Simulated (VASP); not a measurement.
# Na2S (I4/mmm) in VASP: notebook

The runs below take Na2S through single point, with PBE.

Program: VASP 6.6.1. These are calculated values, not measurements. Logs are shortened: lines on timing, memory, paths and dates and some standing lists are left out, and cuts for length are marked.

### 1 The cell of the first run

It takes space group I4/mmm (No. 139, tetragonal). Conventional cell: a = 4.629 Å, b = 4.629 Å, c = 6.612 Å, α = 90.00°, β = 90.00°, γ = 90.00°. Within 3.7 Å of S (site symmetry 4/mmm) lie 8 Na at 2.84 Å. Na (site symmetry -4m2) has 4 S at 2.84 Å and 6 Na at 3.27 to 3.31 Å within 3.7 Å.

### 2 Single point, PBE

Input file INCAR:

```
SYSTEM = Na2S
  ALGO = Normal
  EDIFF = 1E-6
  ENCUT = 500
  GGA = PE
  GGA_COMPAT = .FALSE.
  ISIF = 2
  ISMEAR = -1
  LASPH = .TRUE.
  LCHARG = .TRUE.
  LELF = .TRUE.
  LREAL = .FALSE.
  LVHAR = .TRUE.
  LWAVE = .FALSE.
  NBANDS = 17
  NELM = 120
  PREC = Accurate
  SIGMA = 0.05
```

Input file KPOINTS:

```
k-points
0
G
  6 6 6
  0 0 0
```

Input file POSCAR:

```
Na2S
1.0
    0.0000000000      3.2735000000      3.3062350000
    3.2735000000      0.0000000000      3.3062350000
    3.2735000000      3.2735000000      0.0000000000
S Na
1 2
Direct
    0.0000000000      0.0000000000      0.0000000000
    0.7500000000      0.7500000000      0.7500000000
    0.2500000000      0.2500000000      0.2500000000
```

Potentials or basis: VASP PAW PBE potentials, release 64 (S, Na_pv).

On the command line:

```console
$ cat potpaw_PBE.64/S/POTCAR potpaw_PBE.64/Na_pv/POTCAR > POTCAR
$ mpirun -np 1 vasp_std > vasp.out
```

OUTCAR:

```text
SYSTEM = Na2S
   EDIFF = 1E-6
   ENCUT = 500
   GGA = PE
   ISIF = 2
   ISMEAR = -1
   LASPH = .TRUE.
   LREAL = .FALSE.
   NELM = 120
   PREC = Accurate

 ion  position               nearest neighbor table
   1  0.000  0.000  0.000-
   2  0.750  0.750  0.750-
   3  0.250  0.250  0.250-

  LATTYP: Found a body centered tetragonal cell.
 ALAT       =     4.6294280964
 C/A-ratio  =     1.4283556980

  Lattice vectors:

 A1 = (  -3.2735000000,   0.0000000000,   3.3062350000)
 A2 = (   3.2735000000,   0.0000000000,   3.3062350000)
 A3 = (   0.0000000000,   3.2735000000,  -3.3062350000)

Analysis of symmetry for initial positions (statically):
=====================================================================
 Subroutine PRICEL returns:
 Original cell was already a primitive cell.

 Routine SETGRP: Setting up the symmetry group for a
 body centered tetragonal supercell.

 Subroutine GETGRP returns: Found 16 space group operations
 (whereof 16 operations were pure point group operations)
 out of a pool of 16 trial point group operations.

The static configuration has the point symmetry D_4h.

Analysis of symmetry for dynamics (positions and initial velocities):
=====================================================================
 Subroutine PRICEL returns:
 Original cell was already a primitive cell.

 Routine SETGRP: Setting up the symmetry group for a
 body centered tetragonal supercell.

 Subroutine GETGRP returns: Found 16 space group operations
 (whereof 16 operations were pure point group operations)
 out of a pool of 16 trial point group operations.

The dynamic configuration has the point symmetry D_4h.

 Subroutine INISYM returns: Found 16 space group operations
 (whereof 16 operations are pure point group operations),
 and found     1 'primitive' translations

----------------------------------------------------------------------------------------

                                     Primitive cell

  volume of cell :      70.8579

  direct lattice vectors                    reciprocal lattice vectors
     0.000000000  3.273500000  3.306235000    -0.152741714  0.152741714  0.151229420
     3.273500000  0.000000000  3.306235000     0.152741714 -0.152741714  0.151229420
     3.273500000  3.273500000  0.000000000     0.152741714  0.152741714 -0.151229420

  length of vectors
     4.652632817  4.652632817  4.629428096     0.263686176  0.263686176  0.263686176

  position of ions in fractional coordinates (direct lattice)
     0.000000000  0.000000000  0.000000000
     0.750000000  0.750000000  0.750000000
     0.250000000  0.250000000  0.250000000

  ion indices of the primitive-cell ions
   primitive index   ion index
                 1           1
                 2           2
                 3           3

----------------------------------------------------------------------------------------

 KPOINTS: k-points

Automatic generation of k-mesh.
 Grid dimensions read from file:
 generate k-points for:    6    6    6

 Generating k-lattice:

  Cartesian coordinates                     Fractional coordinates (reciprocal lattice)
    -0.025456952  0.025456952  0.025204903     0.166666667  0.000000000  0.000000000
     0.025456952 -0.025456952  0.025204903     0.000000000  0.166666667  0.000000000
     0.025456952  0.025456952 -0.025204903     0.000000000  0.000000000  0.166666667

  Length of vectors
     0.043947696  0.043947696  0.043947696

  Shift w.r.t. Gamma in fractional coordinates (k-lattice)
     0.000000000  0.000000000  0.000000000

 Subroutine IBZKPT returns following result:
 ===========================================

 Found     30 irreducible k-points:

 Following reciprocal coordinates:
            Coordinates               Weight
  0.000000  0.000000  0.000000      1.000000
  0.166667  0.000000  0.000000      8.000000
  0.333333  0.000000  0.000000      8.000000
  0.500000  0.000000  0.000000      4.000000
  0.166667  0.166667  0.000000      2.000000
  0.333333  0.166667  0.000000      8.000000
[... 16 lines left out ...]
  0.333333  0.000000  0.333333      4.000000
  0.500000  0.000000  0.333333     16.000000
 [... further k-points ...]
   k-points           NKPTS =     30   k-points in BZ     NKDIM =     30   number of bands    NBANDS=     17
   number of dos      NEDOS =    301   number of ions     NIONS =      3
   total plane-waves  NPLWV =  46656
   dimension x,y,z NGX =    36 NGY =   36 NGZ =   36
   dimension x,y,z NGXF=    72 NGYF=   72 NGZF=   72
   ions per type =               1   2
   NGX,Y,Z   is equivalent  to a cutoff of  12.86, 12.86, 12.93 a.u.
   NGXF,Y,Z  is equivalent  to a cutoff of  25.73, 25.73, 25.86 a.u.
 SYSTEM =  Na2S
   PREC   = accura    normal or accurate (medium, high low for compatibility)
   ISTART =      0    job   : 0-new  1-cont  2-samecut
   ICHARG =      2    charge: 1-file 2-atom 10-const
   ISPIN  =      1    spin polarized calculation?
   LNONCOLLINEAR =      F non collinear calculations
   LSORBIT =      F    spin-orbit coupling
   LASPH  =      T    aspherical Exc in radial PAW
   ENCUT  =  500.0 eV  36.75 Ry    6.06 a.u.   8.48  8.48  8.44*2*pi/ulx,y,z
   NELM   =    120;   NELMIN=  2; NELMDL= -5     # of ELM steps
   EDIFF  = 0.1E-05   stopping-criterion for ELM
   LREAL  =      F    real-space projection
   EDIFFG = 0.1E-04   stopping-criterion for IOM
   NSW    =      0    number of steps for IOM
   IBRION =     -1    ionic relax: 0-MD 1-quasi-New 2-CG
   NFREE  =      0    steps in history (QN), initial steepest desc. (CG)
   ISIF   =      2    stress and relaxation
   ISYM   =      2    0-nonsym 1-usesym 2-fastsym
   POTIM  = 0.5000    time-step for ionic-motion
   TEBEG  =    0.0;   TEEND  =   0.0 temperature during run
   PSTRESS=    0.0 pullay stress
   NELECT =      20.0000    total number of electrons
   NUPDOWN=      -1.0000    fix difference up-down
   EMIN   =  10.00;   EMAX   =-10.00  energy-range for DOS
   EFERMI =   0.00;   METHOD = LEGACY
   ISMEAR =    -1;   SIGMA  =   0.05  broadening in eV -4-tet -1-fermi 0-gaus
   EFERMI_NEDOS =   21; number of points for ismear=-14 and -15
   IALGO  =     38    algorithm
   IMIX   =      4    mixing-type and parameters
     AMIX     =   0.40;   BMIX     =  1.00
     AMIX_MAG =   1.60;   BMIX_MAG =  1.00
  volume/ion in A,a.u.               =      23.62       159.39
  Fermi-wavevector in a.u.,A,eV,Ry     =   1.073879  2.029337 15.690459  1.153216
  Thomas-Fermi vector in A             =   2.209691
   LORBIT       =      0    0 simple, 1 ext, 2 COOP (PROOUT), +10 PAW based schemes
   GGA     = PE    functional components
   LHFCALC =     F    Hartree Fock is set to
   AEXX    =    0.0000 exact exchange contribution
   IVDW    =     0    specifies the selected vdW correction
   LEPSILON=     F    determine dielectric tensor
   LRPA    =     F    only Hartree local field effects (RPA)
 non-spin polarized calculation
  energy-cutoff  :      500.00
  volume of cell :       70.86
 maximum number of plane-waves:      1820
 NGX is ok and might be reduce to    36
   NGX = 17   NGY = 17   NGZ = 17

 number of electron      19.9999995 magnetization

 Free energy of the ion-electron system (eV)
  ---------------------------------------------------
  ext. energy  EPLUGINS =         0.00000000
  ---------------------------------------------------
  free energy    TOTEN  =        -9.97550017 eV

  energy without entropy =       -9.97550017  energy(sigma->0) =       -9.97550017

 E-fermi :   1.2379     XC(G=0):  -7.7752

 val. band max:        0.1413231193   @ k =   0.0000   0.0000   0.0000
 cond. band min:       2.5787781318   @ k =   0.0000   0.0000   0.0000
 fundamental gap:      2.4374550125
 Fermi energy:         1.2378876126

 k-point     1 :       0.0000    0.0000    0.0000
  band No.  band energies     occupation
      1     -22.1373      2.00000
      2     -22.1373      2.00000
      3     -22.1294      2.00000
      4     -22.0835      2.00000
      5     -22.0835      2.00000
      6     -22.0825      2.00000
[... 9 lines left out ...]
     16       9.5234      0.00000
     17      11.1648      0.00000

 k-point     2 :       0.1667    0.0000    0.0000
  band No.  band energies     occupation
      1     -22.1346      2.00000
      2     -22.1339      2.00000
      3     -22.1268      2.00000
      4     -22.0886      2.00000
      5     -22.0873      2.00000
      6     -22.0861      2.00000
[... 9 lines left out ...]
     16       9.0389      0.00000
     17      10.6462      0.00000

 k-point     3 :       0.3333    0.0000    0.0000
  band No.  band energies     occupation
      1     -22.1271      2.00000
      2     -22.1245      2.00000
      3     -22.1191      2.00000
      4     -22.1010      2.00000
      5     -22.0976      2.00000
      6     -22.0954      2.00000
[... 9 lines left out ...]
     16       9.8550      0.00000
     17      10.4383      0.00000

 k-point     4 :       0.5000    0.0000    0.0000
  band No.  band energies     occupation
      1     -22.1176      2.00000
      2     -22.1134      2.00000
      3     -22.1119      2.00000
      4     -22.1105      2.00000
      5     -22.1080      2.00000
      6     -22.1071      2.00000
[... 9 lines left out ...]
     16      11.4661      0.00000
     17      11.5344      0.00000
[... 343 lines left out ...]
      1     -22.1530      2.00000
      2     -22.1488      2.00000
      3     -22.1296      2.00000
      4     -22.0950      2.00000
      5     -22.0755      2.00000
      6     -22.0704      2.00000
[... 9 lines left out ...]
     16      11.2157      0.00000
     17      11.9648      0.00000

 k-point    23 :       0.3333    0.0000    0.3333
  band No.  band energies     occupation
      1     -22.1454      2.00000
      2     -22.1422      2.00000
      3     -22.1375      2.00000
      4     -22.0874      2.00000
      5     -22.0782      2.00000
      6     -22.0771      2.00000
[... 9 lines left out ...]
     16      10.8586      0.00000
     17      12.7688      0.00000

 k-point    24 :       0.5000    0.0000    0.3333
  band No.  band energies     occupation
      1     -22.1548      2.00000
      2     -22.1435      2.00000
      3     -22.1360      2.00000
      4     -22.0814      2.00000
      5     -22.0797      2.00000
      6     -22.0760      2.00000
[... 9 lines left out ...]
     16      11.7578      0.00000
     17      12.0915      0.00000

 [... further k-points ...]
[... 5 lines left out ...]
  --------------------------------------------------------------------------------------
  -------------------------------------------------------------------------------------
  Total        0.0520445      0.0520445     -0.1182368      0.0000000      0.0000000      0.0000000
  in kB        1.1767848      1.1767848     -2.6734682      0.0000000      0.0000000      0.0000000
  external PRESSURE =      -0.1066328 kB  Pullay stress =       0.0000000 kB

 VOLUME and BASIS-vectors are now :
 -----------------------------------------------------------------------------
  energy-cutoff  :      500.00
  volume of cell :       70.86
      direct lattice vectors                 reciprocal lattice vectors
     0.000000000  3.273500000  3.306235000    -0.152741714  0.152741714  0.151229420
     3.273500000  0.000000000  3.306235000     0.152741714 -0.152741714  0.151229420
     3.273500000  3.273500000  0.000000000     0.152741714  0.152741714 -0.151229420

 POSITION                                       TOTAL-FORCE (eV/Angst)
 -----------------------------------------------------------------------------------
      0.00000      0.00000      0.00000        -0.000000     -0.000000      0.000000
      4.91025      4.91025      4.95935        -0.000000     -0.000000     -0.000000
      1.63675      1.63675      1.65312         0.000000      0.000000     -0.000000
 -----------------------------------------------------------------------------------
    total drift:                                0.000000      0.000000      0.000000

  FREE ENERGIE OF THE ION-ELECTRON SYSTEM (eV)
  ---------------------------------------------------
  free  energy   TOTEN  =        -9.9755001706 eV

  energy  without entropy=       -9.9755001706  energy(sigma->0) =       -9.97550017
```

Wall time 20 s (1 thread of Intel Xeon 6975P-C (Granite Rapids), shared host); peak memory 0.2 GiB.

What came out:

```yaml
Free_energy: -9.9755 eV
Pressure: 0.0 GPa
Band_gap_on_the_k_mesh: 2.44 eV
```

(Part 1 of 2 ends here.)
